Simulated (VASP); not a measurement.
Cr: single point with r2SCAN

The system is Cr.

```
CELL_PARAMETERS angstrom
0.00000 1.82202 1.82202
1.82202 0.00000 1.82202
1.82202 1.82202 0.00000
ATOMIC_POSITIONS crystal
Cr 0.00000 0.00000 0.00000
```

This isn't the form of Cr at room conditions, which is bcc.

```yaml
Program: VASP 6.6.1
Task: single point
Functional: r2SCAN
Potentials_or_basis: VASP PAW PBE potentials, release 64 (Cr_pv)
Cutoff: 520 eV
k_mesh: 17 × 17 × 17
Occupations: fermi-dirac, width 0.05 eV
Spin: collinear spin, ferromagnetic start
Starting_moments: "[1.5] μB"
Dipole_correction: no
Further_INCAR_settings: ALGO = Normal; EDIFF = 1e-07; NBANDS = 16
```

```json
{
 "Pressure": "-8.7 GPa",
 "Band gap on the k mesh": "zero (filled and empty bands overlap)",
 "Net moment": "0.00 μB per cell",
 "Valence electrons inside the program's atomic spheres": "Cr 11.21"
}
```

Levels at points of the mesh, in eV from the Fermi level:
Spin up:
```csv
k point,band 2,band 3,band 4,band 5,band 6,band 7,band 8,band 9,band 10,band 11
"(0.00, 0.00, 0.00)",-44.04,-44.04,-8.01,-0.46,-0.46,-0.46,1.50,1.50,3.44,20.27
```
Spin down:
| k point | band 2 | band 3 | band 4 | band 5 | band 6 | band 7 | band 8 | band 9 | band 10 | band 11 |
| --- | --- | --- | --- | --- | --- | --- | --- | --- | --- | --- |
| (0.00, 0.00, 0.00) | -44.04 | -44.04 | -8.01 | -0.46 | -0.46 | -0.46 | 1.51 | 1.51 | 3.44 | 20.27 |

Wall time 5.4 min on 1 thread of Intel(R) Xeon(R) Platinum 8259CL CPU @ 2.50GHz (Skylake/Cascade Lake), on a shared host, peak memory 0.17 GiB.

Caveat: the cell stands under tension; the moments typed at the start vanished in this run; the PAW data sets were made with another functional, which shifts forces and pressure a little.
